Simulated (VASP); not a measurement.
# SnO2 (P4_2/mnm) in VASP: single point with LDA

Aim: the single point of SnO2 with LDA.

Everything below comes from runs of VASP 6.6.1. Logs are shortened: lines on timing, memory, paths and dates and some standing lists are left out, and cuts for length are marked.

## Step 1: The cell of the first run

It takes space group P4_2/mnm (No. 136, tetragonal). The conventional cell has a = 4.722 Å, b = 4.722 Å, c = 3.190 Å, α = 90.00°, β = 90.00°, γ = 90.00°. Within 2.7 Å of Sn (site symmetry mmm) lie 6 O at 2.04 to 2.05 Å. O (site symmetry m2m) has 3 Sn at 2.04 to 2.05 Å and 1 O at 2.59 Å within 2.7 Å.

## Step 2: Single point, LDA

INCAR

```
ALGO = Normal
EDIFF = 1E-6
ENCUT = 600
GGA = CA
GGA_COMPAT = False
ISIF = 2
ISMEAR = 0
LASPH = True
LCHARG = False
LREAL = False
LWAVE = False
NBANDS = 35
NELM = 120
PREC = Accurate
SIGMA = 0.02
```

KPOINTS

```
k-points
0
Gamma
  6 6 8
```

POSCAR

```
SnO2
1.0
    4.7222781753      0.0000000000      0.0000000000
    0.0000000000      4.7222781753      0.0000000000
    0.0000000000      0.0000000000      3.1904916916
Sn O
2 4
Direct
    0.0000000000      0.0000000000      0.0000000000
    0.5000000000      0.5000000000      0.5000000000
    0.3060686164      0.3060686164      0.0000000000
    0.1939313836      0.8060686164      0.5000000000
    0.6939313836      0.6939313836      0.0000000000
    0.8060686164      0.1939313836      0.5000000000
```

Potentials or basis: VASP PAW LDA potentials, release 64 (Sn_d, O).

The run is started by

```console
> cat potpaw_LDA.64/Sn_d/POTCAR potpaw_LDA.64/O/POTCAR > POTCAR
> mpirun -np 1 vasp_std > vasp.out
```

OUTCAR:

```text
EDIFF = 1E-6
   ENCUT = 600
   GGA = CA
   ISIF = 2
   ISMEAR = 0
   LASPH = True
   LREAL = False
   NELM = 120
   PREC = Accurate

 ion  position               nearest neighbor table
   1  0.000  0.000  0.000-   3 2.04   5 2.04   4 2.05   6 2.05   4 2.05   6 2.05   2 3.70   2 3.70
                             2 3.70   2 3.70   2 3.70   2 3.70   2 3.70   2 3.70
   2  0.500  0.500  0.500-   4 2.04   6 2.04   5 2.05   3 2.05   3 2.05   5 2.05   1 3.70   1 3.70
                             1 3.70   1 3.70   1 3.70   1 3.70   1 3.70   1 3.70
   3  0.306  0.306  0.000-   1 2.04   2 2.05   2 2.05
   4  0.194  0.806  0.500-   2 2.04   1 2.05   1 2.05
   5  0.694  0.694  0.000-   1 2.04   2 2.05   2 2.05
   6  0.806  0.194  0.500-   2 2.04   1 2.05   1 2.05

  LATTYP: Found a simple tetragonal cell.
 ALAT       =     4.7222781753
 C/A-ratio  =     0.6756255293

  Lattice vectors:

 A1 = (   4.7222781753,   0.0000000000,   0.0000000000)
 A2 = (   0.0000000000,   4.7222781753,   0.0000000000)
 A3 = (   0.0000000000,   0.0000000000,   3.1904916916)

Analysis of symmetry for initial positions (statically):
=====================================================================
 Subroutine PRICEL returns:
 Original cell was already a primitive cell.

 Routine SETGRP: Setting up the symmetry group for a
 simple tetragonal supercell.

 Subroutine GETGRP returns: Found 16 space group operations
 (whereof  8 operations were pure point group operations)
 out of a pool of 16 trial point group operations.

The static configuration has the point symmetry D_2h.
 The point group associated with its full space group is D_4h.

Analysis of symmetry for dynamics (positions and initial velocities):
=====================================================================
 Subroutine PRICEL returns:
 Original cell was already a primitive cell.

 Routine SETGRP: Setting up the symmetry group for a
 simple tetragonal supercell.

 Subroutine GETGRP returns: Found 16 space group operations
 (whereof  8 operations were pure point group operations)
 out of a pool of 16 trial point group operations.

The dynamic configuration has the point symmetry D_2h.
 The point group associated with its full space group is D_4h.

 Subroutine INISYM returns: Found 16 space group operations
 (whereof  8 operations are pure point group operations),
 and found     1 'primitive' translations

----------------------------------------------------------------------------------------

                                     Primitive cell

  volume of cell :      71.1477

  direct lattice vectors                    reciprocal lattice vectors
     4.722278175  0.000000000  0.000000000     0.211762197  0.000000000  0.000000000
     0.000000000  4.722278175  0.000000000     0.000000000  0.211762197  0.000000000
     0.000000000  0.000000000  3.190491692     0.000000000  0.000000000  0.313431313

  length of vectors
     4.722278175  4.722278175  3.190491692     0.211762197  0.211762197  0.313431313

  position of ions in fractional coordinates (direct lattice)
     0.000000000  0.000000000  0.000000000
     0.500000000  0.500000000  0.500000000
     0.306068616  0.306068616  0.000000000
     0.193931384  0.806068616  0.500000000
     0.693931384  0.693931384  0.000000000
     0.806068616  0.193931384  0.500000000

  ion indices of the primitive-cell ions
   primitive index   ion index
                 1           1
                 2           2
                 3           3
                 4           4
                 5           5
                 6           6

----------------------------------------------------------------------------------------

 KPOINTS: k-points

Automatic generation of k-mesh.
 Grid dimensions read from file:
 generate k-points for:    6    6    8

 Generating k-lattice:

  Cartesian coordinates                     Fractional coordinates (reciprocal lattice)
     0.035293699  0.000000000  0.000000000     0.166666667  0.000000000  0.000000000
     0.000000000  0.035293699  0.000000000     0.000000000  0.166666667  0.000000000
     0.000000000  0.000000000  0.039178914     0.000000000  0.000000000  0.125000000

  Length of vectors
     0.035293699  0.035293699  0.039178914

  Shift w.r.t. Gamma in fractional coordinates (k-lattice)
     0.000000000  0.000000000  0.000000000

 Subroutine IBZKPT returns following result:
 ===========================================

 Found     50 irreducible k-points:

 Following reciprocal coordinates:
            Coordinates               Weight
  0.000000  0.000000  0.000000      1.000000
  0.166667  0.000000  0.000000      4.000000
  0.333333  0.000000  0.000000      4.000000
  0.500000  0.000000  0.000000      2.000000
  0.166667  0.166667  0.000000      4.000000
  0.333333  0.166667  0.000000      8.000000
[... 16 lines left out ...]
  0.333333  0.000000  0.250000      8.000000
  0.500000  0.000000  0.250000      4.000000
 [... further k-points ...]
   k-points           NKPTS =     50   k-points in BZ     NKDIM =     50   number of bands    NBANDS=     35
   number of dos      NEDOS =    301   number of ions     NIONS =      6
   total plane-waves  NPLWV =  44800
   dimension x,y,z NGX =    40 NGY =   40 NGZ =   28
   dimension x,y,z NGXF=    80 NGYF=   80 NGZF=   56
   ions per type =               2   4
   NGX,Y,Z   is equivalent  to a cutoff of  14.08, 14.08, 14.59 a.u.
   NGXF,Y,Z  is equivalent  to a cutoff of  28.16, 28.16, 29.18 a.u.
 SYSTEM =  unknown system
   PREC   = accura    normal or accurate (medium, high low for compatibility)
   ISTART =      0    job   : 0-new  1-cont  2-samecut
   ICHARG =      2    charge: 1-file 2-atom 10-const
   ISPIN  =      1    spin polarized calculation?
   LNONCOLLINEAR =      F non collinear calculations
   LSORBIT =      F    spin-orbit coupling
   LASPH  =      T    aspherical Exc in radial PAW
   ENCUT  =  600.0 eV  44.10 Ry    6.64 a.u.   9.43  9.43  6.37*2*pi/ulx,y,z
   NELM   =    120;   NELMIN=  2; NELMDL= -5     # of ELM steps
   EDIFF  = 0.1E-05   stopping-criterion for ELM
   LREAL  =      F    real-space projection
   EDIFFG = 0.1E-04   stopping-criterion for IOM
   NSW    =      0    number of steps for IOM
   IBRION =     -1    ionic relax: 0-MD 1-quasi-New 2-CG
   NFREE  =      0    steps in history (QN), initial steepest desc. (CG)
   ISIF   =      2    stress and relaxation
   ISYM   =      2    0-nonsym 1-usesym 2-fastsym
   POTIM  = 0.5000    time-step for ionic-motion
   TEBEG  =    0.0;   TEEND  =   0.0 temperature during run
   PSTRESS=    0.0 pullay stress
   NELECT =      52.0000    total number of electrons
   NUPDOWN=      -1.0000    fix difference up-down
   EMIN   =  10.00;   EMAX   =-10.00  energy-range for DOS
   EFERMI =   0.00;   METHOD = LEGACY
   ISMEAR =     0;   SIGMA  =   0.02  broadening in eV -4-tet -1-fermi 0-gaus
   EFERMI_NEDOS =   21; number of points for ismear=-14 and -15
   IALGO  =     38    algorithm
   IMIX   =      4    mixing-type and parameters
     AMIX     =   0.40;   BMIX     =  1.00
     AMIX_MAG =   1.60;   BMIX_MAG =  1.00
  volume/ion in A,a.u.               =      11.86        80.02
  Fermi-wavevector in a.u.,A,eV,Ry     =   1.474650  2.786685 29.587139  2.174593
  Thomas-Fermi vector in A             =   2.589396
   LORBIT       =      0    0 simple, 1 ext, 2 COOP (PROOUT), +10 PAW based schemes
   GGA     = CA    functional components
   LHFCALC =     F    Hartree Fock is set to
   AEXX    =    0.0000 exact exchange contribution
   IVDW    =     0    specifies the selected vdW correction
   LEPSILON=     F    determine dielectric tensor
   LRPA    =     F    only Hartree local field effects (RPA)
 non-spin polarized calculation
 Gauss-broadening in eV      SIGMA  =   0.02
  energy-cutoff  :      600.00
  volume of cell :       71.15
 maximum number of plane-waves:      2417
 NGX is ok and might be reduce to    40

 number of electron      51.9999993 magnetization

 Free energy of the ion-electron system (eV)
  ---------------------------------------------------
  ext. energy  EPLUGINS =         0.00000000
  ---------------------------------------------------
  free energy    TOTEN  =       -42.29055554 eV

  energy without entropy =      -42.29055554  energy(sigma->0) =      -42.29055554

 E-fermi :   6.0170     XC(G=0): -11.8309

 val. band max:        5.9322091760   @ k =   0.0000   0.0000   0.0000
 cond. band min:       7.1291733184   @ k =   0.0000   0.0000   0.0000
 fundamental gap:      1.1969641424
 Fermi energy:         6.0170415308

 k-point     1 :       0.0000    0.0000    0.0000
  band No.  band energies     occupation
      1     -15.0843      2.00000
      2     -14.3038      2.00000
      3     -14.0293      2.00000
      4     -14.0101      2.00000
      5     -14.0101      2.00000
      6     -13.9325      2.00000
[... 27 lines left out ...]
     34      17.9030      0.00000
     35      18.3144      0.00000

 k-point     2 :       0.1667    0.0000    0.0000
  band No.  band energies     occupation
      1     -15.0413      2.00000
      2     -14.3527      2.00000
      3     -14.0289      2.00000
      4     -14.0081      2.00000
      5     -14.0080      2.00000
      6     -13.9678      2.00000
[... 27 lines left out ...]
     34      17.8894      0.00000
     35      18.2722      0.00000

 k-point     3 :       0.3333    0.0000    0.0000
  band No.  band energies     occupation
      1     -14.9168      2.00000
      2     -14.5119      2.00000
      3     -14.0277      2.00000
      4     -14.0102      2.00000
      5     -14.0039      2.00000
      6     -14.0037      2.00000
[... 27 lines left out ...]
     34      17.9485      0.00000
     35      18.2102      0.00000
[... 723 lines left out ...]
 k-point    23 :       0.3333    0.0000    0.2500
  band No.  band energies     occupation
      1     -14.8004      2.00000
      2     -14.6507      2.00000
      3     -14.3099      2.00000
      4     -14.0897      2.00000
      5     -13.9130      2.00000
      6     -13.9057      2.00000
[... 27 lines left out ...]
     34      17.9181      0.00000
     35      18.1581      0.00000

 k-point    24 :       0.5000    0.0000    0.2500
  band No.  band energies     occupation
      1     -14.7473      2.00000
      2     -14.7473      2.00000
      3     -14.1860      2.00000
      4     -14.1860      2.00000
      5     -13.9073      2.00000
      6     -13.9073      2.00000
[... 27 lines left out ...]
     34      18.1230      0.00000
     35      18.3065      0.00000

 [... further k-points ...]
[... 5 lines left out ...]
  --------------------------------------------------------------------------------------
  -------------------------------------------------------------------------------------
  Total        0.3203344      0.3203344      0.5096773      0.0000000      0.0000000      0.0000000
  in kB        7.2136230      7.2136230     11.4774424      0.0000000      0.0000000      0.0000000
  external PRESSURE =       8.6348961 kB  Pullay stress =       0.0000000 kB

 VOLUME and BASIS-vectors are now :
 -----------------------------------------------------------------------------
  energy-cutoff  :      600.00
  volume of cell :       71.15
      direct lattice vectors                 reciprocal lattice vectors
     4.722278175  0.000000000  0.000000000     0.211762197  0.000000000  0.000000000
     0.000000000  4.722278175  0.000000000     0.000000000  0.211762197  0.000000000
     0.000000000  0.000000000  3.190491692     0.000000000  0.000000000  0.313431313

 POSITION                                       TOTAL-FORCE (eV/Angst)
 -----------------------------------------------------------------------------------
      0.00000      0.00000      0.00000         0.000000      0.000000      0.000000
      2.36114      2.36114      1.59525         0.000000      0.000000      0.000000
      1.44534      1.44534      0.00000        -0.014157     -0.014157      0.000000
      0.91580      3.80648      1.59525         0.014157     -0.014157      0.000000
      3.27694      3.27694      0.00000         0.014157      0.014157      0.000000
      3.80648      0.91580      1.59525        -0.014157      0.014157      0.000000
 -----------------------------------------------------------------------------------
    total drift:                                0.000000      0.000000     -0.000000

  FREE ENERGIE OF THE ION-ELECTRON SYSTEM (eV)
  ---------------------------------------------------
  free  energy   TOTEN  =       -42.2905555406 eV

  energy  without entropy=      -42.2905555406  energy(sigma->0) =      -42.29055554
```

It took 2.1 min on 1 thread of Intel Xeon 8481C, shared host; peak memory 0.25 GiB.

What came out:

```yaml
Free_energy: -42.2906 eV
Pressure: 0.9 GPa
Largest_force: 0.020 eV/Å
Band_gap_on_the_k_mesh: 1.20 eV
```

Forces in eV/Å, atoms in the order of the input:
```
Sn   0.000  0.000  0.000
Sn   0.000  0.000  0.000
O   -0.014 -0.014  0.000
O    0.014 -0.014  0.000
O    0.014  0.014  0.000
O   -0.014  0.014  0.000
```

Levels at points of the mesh, in eV from the valence-band top:
```tsv
k point	band 24	band 25	band 26	band 27	band 28	band 29
(0.00, 0.00, 0.00)	-0.81	-0.81	0.00	1.20	5.96	6.08
(0.50, 0.00, 0.00)	-1.24	-0.65	-0.65	4.36	4.36	6.83
(0.50, 0.50, 0.00)	-1.36	-0.92	-0.92	4.74	4.74	7.33
(0.00, 0.00, 0.50)	-1.73	-1.29	-1.29	6.07	6.07	9.54
(0.50, 0.00, 0.50)	-1.14	-0.72	-0.72	6.36	6.36	7.90
(0.50, 0.50, 0.50)	-0.99	-0.85	-0.85	4.73	4.73	8.65
```

Caveat: spin-orbit coupling is left out, which moves the levels of the heavy elements. Expect the measured gap to be larger: semilocal functionals such as LDA lack the derivative discontinuity.
